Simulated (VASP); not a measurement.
# MgH2Ir2 (P-3m1) in VASP: single point with PBE

Aim: the single point of MgH2Ir2 with PBE.

Everything below comes from runs of VASP 6.6.1. Logs are shortened: lines on timing, memory, paths and dates and some standing lists are left out, and cuts for length are marked.

## 1. The cell of the first run

Symmetry: P-3m1, No. 164, trigonal system. The conventional cell has a = 2.874 Å, b = 2.874 Å, c = 8.123 Å, α = 90.00°, β = 90.00°, γ = 120.00°. Mg (site symmetry -3m) has 6 H at 2.58 Å and 2 Ir at 2.72 Å and 6 Mg at 2.87 Å within 3.4 Å. Within 2.4 Å of H (site symmetry 3m) lie 3 Ir at 1.82 Å. Ir (site symmetry 3m) has 3 H at 1.82 Å within 2.4 Å.

The cell was generated, and may not be a known phase.

## 2. Single point, PBE, collinear spin

INCAR

```
SYSTEM = MgH2Ir2
ALGO     = Normal         ! electronic algorithm
EDIFF    = 1E-6           ! SCF threshold, eV
ENCUT    = 600            ! plane-wave cutoff, eV
GGA      = PE             ! functional
GGA_COMPAT= .False.      
ISIF     = 2              ! what is computed and relaxed
ISMEAR   = 0              ! smearing method
ISPIN    = 2              ! spin polarisation
LASPH    = .True.         ! aspherical terms in the spheres
LCHARG   = .True.         ! write CHGCAR
LELF     = .True.         ! ELF
LMAXMIX  = 4              ! l up to which the mixer works
LORBIT   = 11             ! projections on sites
LREAL    = .False.        ! projectors in reciprocal space
LVHAR    = .True.       
LWAVE    = .False.        ! write WAVECAR
MAGMOM   = 0 0 0 1 1      ! initial moments
NBANDS   = 23             ! bands
NELM     = 200            ! most SCF steps
PREC     = Accurate       ! precision mode
SIGMA    = 0.1            ! smearing width, eV
```

KPOINTS

```
k-points
0
Gamma
  6 6 2
  0 0 0
```

POSCAR

```
MgH2Ir2
1.0
    2.8738224412      0.0000000000      0.0000000000
   -1.4369112206      2.4888032400      0.0000000000
    0.0000000000      0.0000000000      8.1229497374
Mg H Ir
1 2 2
Direct
    0.0000000000      0.0000000000      0.0000000000
    0.3333333333      0.6666666667      0.2439988656
    0.6666666667      0.3333333333      0.7560011344
    0.0000000000      0.0000000000      0.3350700716
    0.0000000000      0.0000000000      0.6649299284
```

Potentials or basis: VASP PAW PBE potentials, release 64 (Mg, H, Ir).

On the command line:

```console
cat potpaw_PBE.64/Mg/POTCAR potpaw_PBE.64/H/POTCAR potpaw_PBE.64/Ir/POTCAR > POTCAR
mpirun -np 1 vasp_std > vasp.out
```

OUTCAR:

```text
SYSTEM = MgH2Ir2
   EDIFF = 1E-6
   ENCUT = 600
   GGA = PE
   ISIF = 2
   ISMEAR = 0
   ISPIN = 2
   LASPH = .True.
   LORBIT = 11
   LREAL = .False.
   NELM = 200
   PREC = Accurate

 ion  position               nearest neighbor table
   1  0.000  0.000  0.000-   4 2.72   5 2.72
   2  0.333  0.667  0.244-   4 1.82   4 1.82   4 1.82
   3  0.667  0.333  0.756-   5 1.82   5 1.82   5 1.82
   4  0.000  0.000  0.335-   2 1.82   2 1.82   2 1.82   5 2.68   1 2.72
   5  0.000  0.000  0.665-   3 1.82   3 1.82   3 1.82   4 2.68   1 2.72

  LATTYP: Found a hexagonal cell.
 ALAT       =     2.8738224412
 C/A-ratio  =     2.8265315285

  Lattice vectors:

 A1 = (   2.8738224412,   0.0000000000,   0.0000000000)
 A2 = (  -1.4369112206,   2.4888032400,   0.0000000000)
 A3 = (   0.0000000000,   0.0000000000,   8.1229497374)

Analysis of symmetry for initial positions (statically):
=====================================================================
 Subroutine PRICEL returns:
 Original cell was already a primitive cell.

 Routine SETGRP: Setting up the symmetry group for a
 hexagonal supercell.

 Subroutine GETGRP returns: Found 12 space group operations
 (whereof 12 operations were pure point group operations)
 out of a pool of 24 trial point group operations.

The static configuration has the point symmetry D_3d.

Analysis of symmetry for dynamics (positions and initial velocities):
=====================================================================
 Subroutine PRICEL returns:
 Original cell was already a primitive cell.

 Routine SETGRP: Setting up the symmetry group for a
 hexagonal supercell.

 Subroutine GETGRP returns: Found 12 space group operations
 (whereof 12 operations were pure point group operations)
 out of a pool of 24 trial point group operations.

The dynamic configuration has the point symmetry D_3d.

Analysis of structural, dynamic, and magnetic symmetry:
=====================================================================
 Subroutine PRICEL returns:
 Original cell was already a primitive cell.

 Routine SETGRP: Setting up the symmetry group for a
 hexagonal supercell.

 Subroutine GETGRP returns: Found 12 space group operations
 (whereof 12 operations were pure point group operations)
 out of a pool of 24 trial point group operations.

The overall configuration has the point symmetry D_3d.

 Subroutine INISYM returns: Found 12 space group operations
 (whereof 12 operations are pure point group operations),
 and found     1 'primitive' translations

----------------------------------------------------------------------------------------

                                     Primitive cell

  volume of cell :      58.0984

  direct lattice vectors                    reciprocal lattice vectors
     2.873822441  0.000000000  0.000000000     0.347968610  0.200899771  0.000000000
    -1.436911221  2.488803240  0.000000000     0.000000000  0.401799541  0.000000000
     0.000000000  0.000000000  8.122949737     0.000000000  0.000000000  0.123107988

  length of vectors
     2.873822441  2.873822441  8.122949737     0.401799541  0.401799541  0.123107988

  position of ions in fractional coordinates (direct lattice)
     0.000000000  0.000000000  0.000000000
     0.333333333  0.666666667  0.243998866
     0.666666667  0.333333333  0.756001134
     0.000000000  0.000000000  0.335070072
     0.000000000  0.000000000  0.664929928

  ion indices of the primitive-cell ions
   primitive index   ion index
                 1           1
                 2           2
                 3           3
                 4           4
                 5           5

----------------------------------------------------------------------------------------

 KPOINTS: k-points

Automatic generation of k-mesh.
 Grid dimensions read from file:
 generate k-points for:    6    6    2

 Generating k-lattice:

  Cartesian coordinates                     Fractional coordinates (reciprocal lattice)
     0.057994768  0.033483295  0.000000000     0.166666667 -0.000000000  0.000000000
     0.000000000  0.066966590  0.000000000     0.000000000  0.166666667  0.000000000
     0.000000000  0.000000000  0.061553994     0.000000000  0.000000000  0.500000000

  Length of vectors
     0.066966590  0.066966590  0.061553994

  Shift w.r.t. Gamma in fractional coordinates (k-lattice)
     0.000000000  0.000000000  0.000000000

 Subroutine IBZKPT returns following result:
 ===========================================

 Found     14 irreducible k-points:

 Following reciprocal coordinates:
            Coordinates               Weight
  0.000000  0.000000  0.000000      1.000000
  0.166667  0.000000  0.000000      6.000000
  0.333333 -0.000000  0.000000      6.000000
  0.500000  0.000000  0.000000      3.000000
  0.166667  0.166667  0.000000      6.000000
  0.333333  0.166667  0.000000     12.000000
  0.333333  0.333333  0.000000      2.000000
  0.000000  0.000000  0.500000      1.000000
  0.166667  0.000000  0.500000      6.000000
  0.333333 -0.000000  0.500000      6.000000
  0.500000  0.000000  0.500000      3.000000
  0.166667  0.166667  0.500000      6.000000
  0.333333  0.166667  0.500000     12.000000
  0.333333  0.333333  0.500000      2.000000
   k-points           NKPTS =     14   k-points in BZ     NKDIM =     14   number of bands    NBANDS=     23
   number of dos      NEDOS =    301   number of ions     NIONS =      5
   total plane-waves  NPLWV =  40320
   dimension x,y,z NGX =    24 NGY =   24 NGZ =   70
   dimension x,y,z NGXF=    48 NGYF=   48 NGZF=  140
   ions per type =               1   2   2
   NGX,Y,Z   is equivalent  to a cutoff of  13.88, 13.88, 14.33 a.u.
   NGXF,Y,Z  is equivalent  to a cutoff of  27.77, 27.77, 28.65 a.u.
 SYSTEM =  MgH2Ir2
   PREC   = accura    normal or accurate (medium, high low for compatibility)
   ISTART =      0    job   : 0-new  1-cont  2-samecut
   ICHARG =      2    charge: 1-file 2-atom 10-const
   ISPIN  =      2    spin polarized calculation?
   LNONCOLLINEAR =      F non collinear calculations
   LSORBIT =      F    spin-orbit coupling
   LASPH  =      T    aspherical Exc in radial PAW
   ENCUT  =  600.0 eV  44.10 Ry    6.64 a.u.   5.74  5.74 16.22*2*pi/ulx,y,z
   NELM   =    200;   NELMIN=  2; NELMDL= -5     # of ELM steps
   EDIFF  = 0.1E-05   stopping-criterion for ELM
   LREAL  =      F    real-space projection
   EDIFFG = 0.1E-04   stopping-criterion for IOM
   NSW    =      0    number of steps for IOM
   IBRION =     -1    ionic relax: 0-MD 1-quasi-New 2-CG
   NFREE  =      0    steps in history (QN), initial steepest desc. (CG)
   ISIF   =      2    stress and relaxation
   ISYM   =      2    0-nonsym 1-usesym 2-fastsym
   POTIM  = 0.5000    time-step for ionic-motion
   TEBEG  =    0.0;   TEEND  =   0.0 temperature during run
   PSTRESS=    0.0 pullay stress
   NELECT =      22.0000    total number of electrons
   NUPDOWN=      -1.0000    fix difference up-down
   EMIN   =  10.00;   EMAX   =-10.00  energy-range for DOS
   EFERMI =   0.00;   METHOD = LEGACY
   ISMEAR =     0;   SIGMA  =   0.10  broadening in eV -4-tet -1-fermi 0-gaus
   EFERMI_NEDOS =   21; number of points for ismear=-14 and -15
   IALGO  =     38    algorithm
   IMIX   =      4    mixing-type and parameters
     AMIX     =   0.40;   BMIX     =  1.00
     AMIX_MAG =   1.60;   BMIX_MAG =  1.00
  volume/ion in A,a.u.               =      11.62        78.41
  Fermi-wavevector in a.u.,A,eV,Ry     =   1.184389  2.238170 19.085939  1.402777
  Thomas-Fermi vector in A             =   2.320604
   LORBIT       =     11    0 simple, 1 ext, 2 COOP (PROOUT), +10 PAW based schemes
   GGA     = PE    functional components
   LHFCALC =     F    Hartree Fock is set to
   AEXX    =    0.0000 exact exchange contribution
   IVDW    =     0    specifies the selected vdW correction
   LEPSILON=     F    determine dielectric tensor
   LRPA    =     F    only Hartree local field effects (RPA)
 spin polarized calculation
 Gauss-broadening in eV      SIGMA  =   0.10
  energy-cutoff  :      600.00
  volume of cell :       58.10
 maximum number of plane-waves:      1960
 NGX is ok and might be reduce to    24

 number of electron      22.0000000 magnetization       0.0044138

 Free energy of the ion-electron system (eV)
  ---------------------------------------------------
  ext. energy  EPLUGINS =         0.00000000
  ---------------------------------------------------
  free energy    TOTEN  =       -24.19584697 eV

  energy without entropy =      -24.17251270  energy(sigma->0) =      -24.18417984

 E-fermi :   5.6432     XC(G=0): -11.4148

 val. band max:        5.5636731233   @ k =   0.1667   0.1667   0.5000
 cond. band min:       5.6735680993   @ k =   0.1667   0.1667   0.0000
 fundamental gap:      0.1098949760
 Fermi energy:         5.6431965683

 spin component 1

 k-point     1 :       0.0000    0.0000    0.0000
  band No.  band energies     occupation
      1      -4.7894      1.00000
      2      -3.9737      1.00000
      3      -0.2493      1.00000
      4       1.8951      1.00000
      5       2.2585      1.00000
      6       2.9368      1.00000
[... 15 lines left out ...]
     22      22.2049      0.00000
     23      22.2049      0.00000

 k-point     2 :       0.1667    0.0000    0.0000
  band No.  band energies     occupation
      1      -4.0514      1.00000
      2      -3.3220      1.00000
      3       0.3327      1.00000
      4       1.5596      1.00000
      5       2.3011      1.00000
      6       2.4711      1.00000
[... 15 lines left out ...]
     22      20.5541      0.00000
     23      21.5592      0.00000
[... 284 lines left out ...]
     22      17.8474      0.00000
     23      19.4430      0.00000

 k-point    14 :       0.3333    0.3333    0.5000
  band No.  band energies     occupation
      1      -1.5025      1.00000
      2      -1.5025      1.00000
      3       2.0816      1.00000
      4       2.0816      1.00000
      5       2.5066      1.00000
      6       2.6705      1.00000
[... 15 lines left out ...]
     22      15.5130      0.00000
     23      19.7446      0.00000
 Fermi energy:         5.6431965683

 spin component 2

 k-point     1 :       0.0000    0.0000    0.0000
  band No.  band energies     occupation
      1      -4.7890      1.00000
      2      -3.9733      1.00000
      3      -0.2483      1.00000
      4       1.8957      1.00000
      5       2.2591      1.00000
      6       2.9382      1.00000
[... 15 lines left out ...]
     22      22.2053      0.00000
     23      22.2053      0.00000

 k-point     2 :       0.1667    0.0000    0.0000
  band No.  band energies     occupation
      1      -4.0510      1.00000
      2      -3.3217      1.00000
      3       0.3335      1.00000
      4       1.5603      1.00000
      5       2.3021      1.00000
      6       2.4722      1.00000
[... 15 lines left out ...]
     22      20.5547      0.00000
     23      21.5595      0.00000
[... 284 lines left out ...]
     22      17.8478      0.00000
     23      19.4436      0.00000

 k-point    14 :       0.3333    0.3333    0.5000
  band No.  band energies     occupation
      1      -1.5021      1.00000
      2      -1.5021      1.00000
      3       2.0827      1.00000
      4       2.0827      1.00000
      5       2.5073      1.00000
      6       2.6717      1.00000
[... 15 lines left out ...]
     22      15.5137      0.00000
     23      19.7451      0.00000

------------------------ aborting loop because EDIFF is reached ----------------------------------------

  FORCE on cell =-STRESS in cart. coord.  units (eV):
  Direction    XX          YY          ZZ          XY          YZ          ZX
  --------------------------------------------------------------------------------------
  -------------------------------------------------------------------------------------
  Total       -0.1639751     -0.1639751      0.3776308      0.0000000     -0.0000000      0.0000000
  in kB       -4.5219353     -4.5219353     10.4139068      0.0000000     -0.0000000      0.0000000
  external PRESSURE =       0.4566788 kB  Pullay stress =       0.0000000 kB

 VOLUME and BASIS-vectors are now :
 -----------------------------------------------------------------------------
  energy-cutoff  :      600.00
  volume of cell :       58.10
      direct lattice vectors                 reciprocal lattice vectors
     2.873822441  0.000000000  0.000000000     0.347968610  0.200899771  0.000000000
    -1.436911221  2.488803240  0.000000000     0.000000000  0.401799541  0.000000000
     0.000000000  0.000000000  8.122949737     0.000000000  0.000000000  0.123107988

 POSITION                                       TOTAL-FORCE (eV/Angst)
 -----------------------------------------------------------------------------------
      0.00000      0.00000      0.00000        -0.000000      0.000000      0.000000
     -0.00000      1.65920      1.98199        -0.000000      0.000000     -0.057788
      1.43691      0.82960      6.14096         0.000000     -0.000000      0.057788
      0.00000      0.00000      2.72176         0.000000     -0.000000      0.037374
      0.00000      0.00000      5.40119        -0.000000      0.000000     -0.037374
 -----------------------------------------------------------------------------------
    total drift:                                0.000000      0.000000      0.000000

  FREE ENERGIE OF THE ION-ELECTRON SYSTEM (eV)
  ---------------------------------------------------
  free  energy   TOTEN  =       -24.1958469702 eV

  energy  without entropy=      -24.1725127011  energy(sigma->0) =      -24.18417984

 total charge

# of ion       s       p       d       tot
------------------------------------------
    1        0.255   0.143   0.022   0.420
    2        0.511   0.045   0.000   0.557
    3        0.511   0.045   0.000   0.557
    4        0.608   0.530   7.095   8.233
    5        0.608   0.530   7.095   8.233
--------------------------------------------------
tot          2.494   1.293  14.213  18.000

 magnetization (x)

# of ion       s       p       d       tot
------------------------------------------
    1        0.000   0.000   0.000   0.000
    2       -0.000  -0.000   0.000  -0.000
    3       -0.000  -0.000   0.000  -0.000
    4        0.000   0.000   0.002   0.002
    5        0.000   0.000   0.002   0.002
--------------------------------------------------
tot          0.000   0.000   0.003   0.003
```

It took 63 s on 1 thread of Intel Xeon (Emerald Rapids), shared host; peak memory 0.24 GiB.

Results:

```
Free energy                                           : -24.1958 eV
Pressure                                              : 0.0 GPa
Largest force                                         : 0.058 eV/Å
Band gap on the k mesh                                : zero (filled and empty bands overlap)
Net moment                                            : 0.00 μB per cell
Valence electrons inside the program's atomic spheres : Mg 0.42; H 0.56; Ir 8.23
```

Forces on the atoms (eV/Å):
```
Mg   0.000  0.000  0.000
H    0.000  0.000 -0.058
H    0.000  0.000  0.058
Ir   0.000  0.000  0.037
Ir   0.000  0.000 -0.037
```

Caveat: the k points lie up to 0.42 Å⁻¹ apart, too coarse for converged energies and pressures of a metal; spin-orbit coupling is left out, which moves the levels of the heavy elements.

The gap in the log of VASP goes by the Fermi energy; the results here count the filled bands.